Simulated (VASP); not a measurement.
# TaSb in VASP: notebook

The runs below take TaSb through single point, with r2SCAN.

All numbers are computed with VASP 6.6.1; they aren't measurements. Logs are shortened: lines on timing, memory, paths and dates and some standing lists are left out, and cuts for length are marked.

### Step 1. The cell of the first run

The structure is cubic, space group F-43m (No. 216). Conventional cell: a = 6.390 Å, b = 6.390 Å, c = 6.390 Å, α = 90.00°, β = 90.00°, γ = 90.00°. Within 3.6 Å of Ta (site symmetry -43m) lie 4 Sb at 2.77 Å. Sb (site symmetry -43m) has 4 Ta at 2.77 Å within 3.6 Å.

### Step 2. Single point, r2SCAN (32.62 Å³/atom)

Contents of POSCAR:

```
TaSb
1.0
    0.0000000000      3.1952118081      3.1952118081
    3.1952118081      0.0000000000      3.1952118081
    3.1952118081      3.1952118081      0.0000000000
Ta Sb
1 1
Direct
    0.0000000000      0.0000000000      0.0000000000
    0.2500000000      0.2500000000      0.2500000000
```

Contents of INCAR.step1:

```
ALGO = Normal
EDIFF = 1E-4
ENCUT = 520
GGA = PE
ISMEAR = 0
LASPH = True
LCHARG = False
LREAL = False
LWAVE = True
NBANDS = 15
NELM = 60
PREC = Accurate
SIGMA = 0.05
```

Contents of INCAR.step2:

```
ALGO = Normal
EDIFF = 1E-6
ENCUT = 520
ISIF = 2
ISMEAR = 0
ISTART = 1
LASPH = True
LCHARG = False
LMIXTAU = True
LREAL = False
LWAVE = False
METAGGA = R2SCAN
NBANDS = 15
NELM = 60
PREC = Accurate
SIGMA = 0.05
```

Contents of KPOINTS:

```
k-points
0
Gamma
  10 10 10
```

Potentials or basis: VASP PAW PBE potentials, release 64 (Ta_pv, Sb).

Command:

```
> cat potpaw_PBE.64/Ta_pv/POTCAR potpaw_PBE.64/Sb/POTCAR > POTCAR
> cp INCAR.step1 INCAR
> mpirun -np 1 vasp_std > vasp.out
> cp INCAR.step2 INCAR
> mpirun -np 1 vasp_std > vasp.out
```

OUTCAR:

```text
EDIFF = 1E-6
   ENCUT = 520
   ISIF = 2
   ISMEAR = 0
   ISTART = 1
   LASPH = True
   LREAL = False
   METAGGA = R2SCAN
   NELM = 60
   PREC = Accurate

 ion  position               nearest neighbor table
   1  0.000  0.000  0.000-   2 2.77   2 2.77   2 2.77   2 2.77
   2  0.250  0.250  0.250-   1 2.77   1 2.77   1 2.77   1 2.77

  LATTYP: Found a face centered cubic cell.
 ALAT       =     6.3904236162

  Lattice vectors:

 A1 = (   0.0000000000,   3.1952118081,   3.1952118081)
 A2 = (   3.1952118081,   0.0000000000,   3.1952118081)
 A3 = (   3.1952118081,   3.1952118081,   0.0000000000)

Analysis of symmetry for initial positions (statically):
=====================================================================
 Subroutine PRICEL returns:
 Original cell was already a primitive cell.

 Routine SETGRP: Setting up the symmetry group for a
 face centered cubic supercell.

 Subroutine GETGRP returns: Found 24 space group operations
 (whereof 24 operations were pure point group operations)
 out of a pool of 48 trial point group operations.

The static configuration has the point symmetry T_d .

Analysis of symmetry for dynamics (positions and initial velocities):
=====================================================================
 Subroutine PRICEL returns:
 Original cell was already a primitive cell.

 Routine SETGRP: Setting up the symmetry group for a
 face centered cubic supercell.

 Subroutine GETGRP returns: Found 24 space group operations
 (whereof 24 operations were pure point group operations)
 out of a pool of 48 trial point group operations.

The dynamic configuration has the point symmetry T_d .

 Subroutine INISYM returns: Found 24 space group operations
 (whereof 24 operations are pure point group operations),
 and found     1 'primitive' translations

----------------------------------------------------------------------------------------

                                     Primitive cell

  volume of cell :      65.2423

  direct lattice vectors                    reciprocal lattice vectors
     0.000000000  3.195211808  3.195211808    -0.156484149  0.156484149  0.156484149
     3.195211808  0.000000000  3.195211808     0.156484149 -0.156484149  0.156484149
     3.195211808  3.195211808  0.000000000     0.156484149  0.156484149 -0.156484149

  length of vectors
     4.518711874  4.518711874  4.518711874     0.271038496  0.271038496  0.271038496

  position of ions in fractional coordinates (direct lattice)
[... 90 lines left out ...]
   NELECT =      16.0000    total number of electrons
   NUPDOWN=      -1.0000    fix difference up-down
   EMIN   =  10.00;   EMAX   =-10.00  energy-range for DOS
   EFERMI =   0.00;   METHOD = LEGACY
   ISMEAR =     0;   SIGMA  =   0.05  broadening in eV -4-tet -1-fermi 0-gaus
   EFERMI_NEDOS =   21; number of points for ismear=-14 and -15
   IALGO  =     38    algorithm
   IMIX   =      4    mixing-type and parameters
     AMIX     =   0.40;   BMIX     =  1.00
     AMIX_MAG =   1.60;   BMIX_MAG =  1.00
  volume/ion in A,a.u.               =      32.62       220.14
  Fermi-wavevector in a.u.,A,eV,Ry     =   1.024720  1.936440 14.286810  1.050051
  Thomas-Fermi vector in A             =   2.158522
   LORBIT       =      0    0 simple, 1 ext, 2 COOP (PROOUT), +10 PAW based schemes
   METAGGA = R2SCAN    functional components
   LHFCALC =     F    Hartree Fock is set to
   AEXX    =    0.0000 exact exchange contribution
   IVDW    =     0    specifies the selected vdW correction
   LEPSILON=     F    determine dielectric tensor
   LRPA    =     F    only Hartree local field effects (RPA)
 non-spin polarized calculation
 Gauss-broadening in eV      SIGMA  =   0.05
  energy-cutoff  :      520.00
  volume of cell :       65.24
 maximum number of plane-waves:      1807
 NGX is ok and might be reduce to    36
   NGX = 17   NGY = 17   NGZ = 17

 number of electron      16.0000000 magnetization

 Free energy of the ion-electron system (eV)
  ---------------------------------------------------
  ext. energy  EPLUGINS =         0.00000000
  ---------------------------------------------------
  free energy    TOTEN  =       -71.91785887 eV

  energy without entropy =      -71.91166931  energy(sigma->0) =      -71.91476409

 E-fermi :   4.0831     XC(G=0):  -9.7300

 val. band max:        4.0754299314   @ k =  -0.3000   0.5000   0.2000
 cond. band min:       4.1004263967   @ k =  -0.3000   0.3000   0.1000
 fundamental gap:      0.0249964653
 Fermi energy:         4.0831244323

 k-point     1 :       0.0000    0.0000    0.0000
  band No.  band energies     occupation
      1     -32.6355      2.00000
      2     -32.6355      2.00000
      3     -32.6355      2.00000
      4      -6.9027      2.00000
      5       0.9955      2.00000
      6       0.9955      2.00000
      7       0.9955      2.00000
      8       4.2135      0.00023
      9       4.2135      0.00023
     10       6.5111      0.00000
     11       9.3146      0.00000
     12       9.3146      0.00000
     13       9.3146      0.00000
     14      10.1210      0.00000
[... 401 lines left out ...]
      2     -32.6406      2.00000
      3     -32.6403      2.00000
      4      -5.8420      2.00000
      5      -0.4393      2.00000
      6       1.4581      2.00000
      7       1.5751      2.00000
      8       3.3496      2.00000
      9       4.6050      0.00000
     10       4.7449      0.00000
     11       5.8625      0.00000
     12       6.0844      0.00000
     13       9.5071      0.00000
     14      10.2384      0.00000
     15      12.8350      0.00000

 [... further k-points ...]

------------------------ aborting loop because EDIFF is reached ----------------------------------------

  FORCE on cell =-STRESS in cart. coord.  units (eV):
  Direction    XX          YY          ZZ          XY          YZ          ZX
  --------------------------------------------------------------------------------------
  -------------------------------------------------------------------------------------
  Total       -1.8470195     -1.8470195     -1.8470195      0.0000000     -0.0000000      0.0000000
  in kB      -45.3579168    -45.3579168    -45.3579168      0.0000000     -0.0000000      0.0000000
  external PRESSURE =     -45.3579168 kB  Pullay stress =       0.0000000 kB

 VOLUME and BASIS-vectors are now :
 -----------------------------------------------------------------------------
  energy-cutoff  :      520.00
  volume of cell :       65.24
      direct lattice vectors                 reciprocal lattice vectors
     0.000000000  3.195211808  3.195211808    -0.156484149  0.156484149  0.156484149
     3.195211808  0.000000000  3.195211808     0.156484149 -0.156484149  0.156484149
     3.195211808  3.195211808  0.000000000     0.156484149  0.156484149 -0.156484149

 POSITION                                       TOTAL-FORCE (eV/Angst)
 -----------------------------------------------------------------------------------
      0.00000      0.00000      0.00000        -0.000000     -0.000000      0.000000
      1.59761      1.59761      1.59761         0.000000      0.000000      0.000000
 -----------------------------------------------------------------------------------
    total drift:                               -0.000000     -0.000000     -0.000000

  FREE ENERGIE OF THE ION-ELECTRON SYSTEM (eV)
  ---------------------------------------------------
  free  energy   TOTEN  =       -71.9178588724 eV

  energy  without entropy=      -71.9116693113  energy(sigma->0) =      -71.91476409
```

OUTCAR.step1:

```text
EDIFF = 1E-4
   ENCUT = 520
   GGA = PE
   ISMEAR = 0
   LASPH = True
[... 653 lines left out ...]
 -----------------------------------------------------------------------------------
      0.00000      0.00000      0.00000        -0.000000      0.000000     -0.000000
      1.59761      1.59761      1.59761         0.000000     -0.000000      0.000000
 -----------------------------------------------------------------------------------
    total drift:                                0.000000      0.000000      0.000000

  FREE ENERGIE OF THE ION-ELECTRON SYSTEM (eV)
  ---------------------------------------------------
  free  energy   TOTEN  =       -13.5487580594 eV

  energy  without entropy=      -13.5435491251  energy(sigma->0) =      -13.54615359
```

OSZICAR.step1:

```text
N       E                     dE             d eps       ncg     rms          rms(c)
DAV:   1     0.810027757233E+02    0.81003E+02   -0.75252E+03  1434   0.899E+02
DAV:   2    -0.116259499115E+02   -0.92629E+02   -0.88396E+02  1858   0.218E+02
DAV:   3    -0.144625474491E+02   -0.28366E+01   -0.27679E+01  1718   0.361E+01
DAV:   4    -0.144982529939E+02   -0.35706E-01   -0.35675E-01  1768   0.456E+00
DAV:   5    -0.144989877467E+02   -0.73475E-03   -0.73471E-03  1809   0.681E-01    0.834E+00
DAV:   6    -0.135492030146E+02    0.94978E+00   -0.19667E+00  1536   0.102E+01    0.294E+00
DAV:   7    -0.135525793235E+02   -0.33763E-02   -0.14750E-01  1676   0.237E+00    0.203E+00
DAV:   8    -0.135490339333E+02    0.35454E-02   -0.12400E-02  1658   0.794E-01    0.156E-01
DAV:   9    -0.135486782714E+02    0.35566E-03   -0.10058E-03  1879   0.282E-01    0.752E-02
DAV:  10    -0.135487580594E+02   -0.79788E-04   -0.11948E-04  1344   0.765E-02
   1 F= -.13548758E+02 E0= -.13546154E+02  d E =-.520893E-02
```

Wall time 2.3 min (1 thread of Intel Xeon Platinum 8259CL at 2.50GHz (Skylake/Cascade Lake), shared host); peak memory 0.24 GiB.

Results:

```
Free energy            : -71.9179 eV
Pressure               : -4.5 GPa
Band gap on the k mesh : zero (bands 8 and 9 overlap by 0.34 eV)
```

Levels at points of the mesh, in eV from the Fermi level:
```tsv
k point	band 4	band 5	band 6	band 7	band 8	band 9	band 10	band 11	band 12	band 13
(0.00, 0.00, 0.00)	-10.99	-3.09	-3.09	-3.09	0.13	0.13	2.43	5.23	5.23	5.23
(0.50, 0.00, 0.00)	-9.98	-4.56	-2.77	-2.77	0.12	0.35	0.35	2.68	2.68	3.90
(0.50, 0.50, 0.00)	-9.59	-4.87	-2.23	-2.23	-0.88	-0.10	0.66	1.03	1.03	5.93
```

Caveat: the cell stands under tension; the PAW data sets were made with another functional, which shifts forces and pressure a little; spin-orbit coupling is left out, which moves the levels of the heavy elements.

### Step 3. Single point, r2SCAN

This run uses another cell than the first one, of 29.88 Å³/atom.

Contents of POSCAR:

```
TaSb
1.0
    0.0000000000      3.0614779486      3.1239570904
    3.1239570904      0.0000000000      3.1239570904
    3.1239570904      3.0614779486      0.0000000000
Ta Sb
1 1
Direct
    0.0000000000      0.0000000000      0.0000000000
    0.2500000000      0.2500000000      0.2500000000
```

Contents of INCAR.step1:

```
SYSTEM = TaSb
ALGO = Normal
EDIFF = 1E-4
ENCUT = 520
GGA = PE
ISMEAR = 0
LASPH = .TRUE.
LCHARG = .FALSE.
LREAL = .FALSE.
LWAVE = .TRUE.
NBANDS = 15
NELM = 80
PREC = Accurate
SIGMA = 0.05
```

Contents of INCAR.step2:

```
SYSTEM = TaSb
ALGO = Normal
EDIFF = 1E-6
ENCUT = 520
ISIF = 2
ISMEAR = 0
ISTART = 1
LASPH = .TRUE.
LCHARG = .TRUE.
LELF = .TRUE.
LMIXTAU = .TRUE.
LREAL = .FALSE.
LVHAR = .TRUE.
LWAVE = .FALSE.
METAGGA = R2SCAN
NBANDS = 15
NELM = 80
PREC = Accurate
SIGMA = 0.05
```

Contents of KPOINTS:

```
k-points
0
G
  10 10 10
  0 0 0
```

Potentials or basis: VASP PAW PBE potentials, release 64 (Ta_pv, Sb).

Command:

```
> cat potpaw_PBE.64/Ta_pv/POTCAR potpaw_PBE.64/Sb/POTCAR > POTCAR
> cp INCAR.step1 INCAR
> mpirun -np 1 vasp_std > vasp.out
> cp INCAR.step2 INCAR
> mpirun -np 1 vasp_std > vasp.out
```

Run time: 4.2 min. Hardware: 1 thread of Intel Xeon Platinum 8259CL at 2.50GHz (Skylake/Cascade Lake), shared host; peak memory 0.28 GiB.

The run converged. Its results:

* Free energy: -71.9722 eV
* Pressure: 1.9 GPa
* Band gap on the k mesh: zero (bands 8 and 9 overlap by 0.31 eV)

Stress tensor (GPa, compression positive):
```
1.89 0.00 0.00
0.00 1.78 0.00
0.00 0.00 1.89
```

Levels at points of the mesh, in eV from the Fermi level:
```tsv
k point	band 5	band 6	band 7	band 8	band 9	band 10	band 11	band 12
(0.00, 0.00, 0.00)	-3.32	-3.32	-3.27	0.06	0.16	2.89	5.66	5.66
(0.50, 0.00, 0.00)	-4.82	-2.99	-2.90	0.15	0.36	0.39	2.90	3.00
(0.50, 0.50, 0.00)	-5.21	-2.28	-2.21	-1.10	-0.05	0.70	1.10	1.14
(0.50, 0.00, 0.50)	-5.12	-2.34	-2.34	-1.03	-0.03	0.69	1.11	1.11
```

Caveat: the PAW data sets were made with another functional, which shifts forces and pressure a little; spin-orbit coupling is left out, which moves the levels of the heavy elements.

### Step 4. Single point, r2SCAN (atom 1 (Ta) moved 0.12 Å along x)

Contents of POSCAR:

```
TaSb
1.0
    0.0000000000      3.1239570904      3.1239570904
    3.1239570904      0.0000000000      3.1239570904
    3.1239570904      3.1239570904      0.0000000000
Ta Sb
1 1
Direct
   -0.0192064098      0.0192064098      0.0192064098
    0.2500000000      0.2500000000      0.2500000000
```

Contents of INCAR.step1:

```
  PREC = Accurate
  ENCUT = 520
  ISMEAR = 0
  SIGMA = 0.05
  LREAL = F
  LASPH = T
  NELM = 100
  NBANDS = 15
  GGA = PE
  ALGO = Normal
  EDIFF = 1E-4
  LWAVE = T
  LCHARG = F
```

Contents of INCAR.step2:

```
  PREC = Accurate
  ENCUT = 520
  EDIFF = 1E-6
  ISMEAR = 0
  SIGMA = 0.05
  LREAL = F
  LASPH = T
  NELM = 100
  ALGO = Normal
  ISIF = 2
  LWAVE = F
  LCHARG = T
  METAGGA = R2SCAN
  LMIXTAU = T
  LELF = T
  LVHAR = T
  NBANDS = 15
  ISTART = 1
```

Contents of KPOINTS:

```
regular mesh
0
Gamma
  10 10 10
```

Potentials or basis: VASP PAW PBE potentials, release 64 (Ta_pv, Sb).

Command:

```
> cat potpaw_PBE.64/Ta_pv/POTCAR potpaw_PBE.64/Sb/POTCAR > POTCAR
> cp INCAR.step1 INCAR
> mpirun -np 1 vasp_std > vasp.out
> cp INCAR.step2 INCAR
> mpirun -np 1 vasp_std > vasp.out
```

OUTCAR:

```text
PREC = Accurate
   ENCUT = 520
   EDIFF = 1E-6
   ISMEAR = 0
   LREAL = F
   LASPH = T
   NELM = 100
   ISIF = 2
   METAGGA = R2SCAN
   ISTART = 1

 ion  position               nearest neighbor table
   1  0.981  0.019  0.019-   2 2.64   2 2.64   2 2.78   2 2.78
   2  0.250  0.250  0.250-   1 2.64   1 2.64   1 2.78   1 2.78

  LATTYP: Found a face centered cubic cell.
 ALAT       =     6.2479141808

  Lattice vectors:

 A1 = (   0.0000000000,   3.1239570904,   3.1239570904)
 A2 = (   3.1239570904,   0.0000000000,   3.1239570904)
 A3 = (   3.1239570904,   3.1239570904,   0.0000000000)

Analysis of symmetry for initial positions (statically):
=====================================================================
 Subroutine PRICEL returns:
 Original cell was already a primitive cell.

 Routine SETGRP: Setting up the symmetry group for a
 face centered cubic supercell.

 Subroutine GETGRP returns: Found  4 space group operations
 (whereof  4 operations were pure point group operations)
 out of a pool of 48 trial point group operations.

The static configuration has the point symmetry C_2v.
[... 174 lines left out ...]
      4      -6.6732      2.00000
      5       1.2567      2.00000
      6       1.3600      2.00000
      7       1.5021      2.00000
      8       4.7389      0.00025
      9       4.7414      0.00019
     10       7.3652      0.00000
     11       9.7114      0.00000
     12      10.2888      0.00000
     13      10.6328      0.00000
     14      10.8938      0.00000
[... 401 lines left out ...]
      2     -32.0061      2.00000
      3     -31.9859      2.00000
      4      -5.7360      2.00000
      5       0.1584      2.00000
      6       1.5001      2.00000
      7       1.6287      2.00000
      8       4.5825      1.55052
      9       5.0364      0.00000
     10       5.3957      0.00000
     11       7.7337      0.00000
     12       8.0433      0.00000
     13       9.2319      0.00000
     14      12.3912      0.00000
     15      12.5557      0.00000

 [... further k-points ...]

------------------------ aborting loop because EDIFF is reached ----------------------------------------

  FORCE on cell =-STRESS in cart. coord.  units (eV):
  Direction    XX          YY          ZZ          XY          YZ          ZX
  --------------------------------------------------------------------------------------
  -------------------------------------------------------------------------------------
  Total       -0.0425430      0.3761848      0.3761848      0.0000000      2.0896903      0.0000000
  in kB       -1.1178765      9.8847724      9.8847724      0.0000000     54.9094795      0.0000000
  external PRESSURE =       6.2172228 kB  Pullay stress =       0.0000000 kB

 VOLUME and BASIS-vectors are now :
 -----------------------------------------------------------------------------
  energy-cutoff  :      520.00
  volume of cell :       60.97
      direct lattice vectors                 reciprocal lattice vectors
     0.000000000  3.123957090  3.123957090    -0.160053415  0.160053415  0.160053415
     3.123957090  0.000000000  3.123957090     0.160053415 -0.160053415  0.160053415
     3.123957090  3.123957090  0.000000000     0.160053415  0.160053415 -0.160053415

 POSITION                                       TOTAL-FORCE (eV/Angst)
 -----------------------------------------------------------------------------------
      0.12000      3.12396      3.12396        -1.154670      0.000000      0.000000
      1.56198      1.56198      1.56198         1.154670     -0.000000     -0.000000
 -----------------------------------------------------------------------------------
    total drift:                               -0.000130      0.000001      0.000001

  FREE ENERGIE OF THE ION-ELECTRON SYSTEM (eV)
  ---------------------------------------------------
  free  energy   TOTEN  =       -71.9099674392 eV

  energy  without entropy=      -71.9053524471  energy(sigma->0) =      -71.90765994
```

OSZICAR.step1:

```text
N       E                     dE             d eps       ncg     rms          rms(c)
DAV:   1     0.838425247001E+02    0.83843E+02   -0.74634E+03  5154   0.922E+02
DAV:   2    -0.114235043784E+02   -0.95266E+02   -0.90899E+02  6789   0.225E+02
DAV:   3    -0.143309677882E+02   -0.29075E+01   -0.28524E+01  6341   0.370E+01
DAV:   4    -0.143638187790E+02   -0.32851E-01   -0.32753E-01  6215   0.449E+00
DAV:   5    -0.143645077829E+02   -0.68900E-03   -0.68886E-03  6691   0.667E-01    0.918E+00
DAV:   6    -0.135149583532E+02    0.84955E+00   -0.16869E+00  5606   0.969E+00    0.344E+00
DAV:   7    -0.135123014332E+02    0.26569E-02   -0.13493E-01  6173   0.234E+00    0.222E+00
DAV:   8    -0.135087616040E+02    0.35398E-02   -0.11668E-02  6132   0.780E-01    0.140E-01
DAV:   9    -0.135084415727E+02    0.32003E-03   -0.10668E-03  6614   0.288E-01    0.848E-02
DAV:  10    -0.135085074821E+02   -0.65909E-04   -0.11708E-04  4634   0.777E-02
   1 F= -.13508507E+02 E0= -.13506341E+02  d E =-.433229E-02
```

Run time: 6.8 min. Hardware: 1 thread of Intel Xeon Platinum 8259CL at 2.50GHz (Skylake/Cascade Lake), shared host; peak memory 0.34 GiB.

Results:

- Free energy: -71.9100 eV
- Pressure: 0.6 GPa
- Largest force: 1.155 eV/Å
- Band gap on the k mesh: zero (bands 8 and 9 overlap by 0.37 eV)

Forces on the atoms (eV/Å):
```
Ta  -1.155  0.000  0.000
Sb   1.155  0.000  0.000
```

Caveat: the cell differs from its parent crystal (atom 1 (Ta) moved 0.12 Å along x); the PAW data sets were made with another functional, which shifts forces and pressure a little; spin-orbit coupling is left out, which moves the levels of the heavy elements.

### Step 5. The runs side by side

| cell | gap on the mesh (eV) | pressure (GPa) |
| --- | --- | --- |
| a = 4.519 Å, angles 60.0°, 2 atoms, atomic positions A | none | -4.5 |
| a = 4.374, b = 4.418 Å, angles 59.7, 60.7, 59.7°, 2 atoms, atomic positions A | none | 1.9 |
| a = 4.418 Å, angles 60.0°, 2 atoms, atomic positions B | none | 0.6 |

Alike in all rows: task single point; level r2SCAN; potentials or basis VASP PAW PBE potentials, release 64 (Ta_pv, Sb); no spin polarisation; k mesh 10 × 10 × 10; cutoff (eV) 520; smearing gaussian 0.05 eV.

Caveats: the PAW data sets were made with another functional, which shifts forces and pressure a little; spin-orbit coupling is left out, which moves the levels of the heavy elements; the cell stands under tension (at least some runs).

Absolute energies hang on the potentials; compare differences alone.

The gap in the log of VASP goes by the Fermi energy; the results here count the filled bands.